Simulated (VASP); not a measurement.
A run of VASP 6.6.1 is set up as follows.

INCAR

```
SYSTEM = NbN
PREC     = Accurate       ! precision mode
ENCUT    = 600            ! plane-wave cutoff, eV
EDIFF    = 1E-6           ! SCF threshold, eV
ISMEAR   = 0              ! smearing method
SIGMA    = 0.1            ! smearing width, eV
LREAL    = .False.        ! projectors in reciprocal space
LASPH    = .True.         ! aspherical terms in the spheres
NELM     = 120            ! most SCF steps
ALGO     = Normal         ! electronic algorithm
ISIF     = 2              ! what is computed and relaxed
LWAVE    = .False.        ! write WAVECAR
LCHARG   = .False.        ! write CHGCAR
GGA      = PE             ! functional
NBANDS   = 16             ! bands
GGA_COMPAT= .False.
```

KPOINTS

```
Automatic mesh
0
Gamma
  16 16 16
  0 0 0
```

POSCAR

```
NbN
1.0
    0.0000000000      2.2107216781      2.2107216781
    2.2107216781      0.0000000000      2.2107216781
    2.2107216781      2.2107216781      0.0000000000
Nb N
1 1
Direct
    0.0000000000      0.0000000000      0.0000000000
    0.5000000000      0.5000000000      0.5000000000
```

Potentials or basis: VASP PAW PBE potentials, release 64 (Nb_sv, N).

The run is started by

```bash
$ cat potpaw_PBE.64/Nb_sv/POTCAR potpaw_PBE.64/N/POTCAR > POTCAR
$ mpirun -np 1 vasp_std > vasp.out
```

(1) What does it give for the pressure?

(2) What does it give for the band gap on the k mesh?

Results:

(1) -0.7 GPa.

(2) zero (bands 9 and 10 overlap by 3.39 eV).

Cost: the PBE single point behind this (2 atoms in its input) needed 71 s of wall time on one MPI rank of Intel Xeon 8259CL. The host was shared with other jobs, which can slow a run.
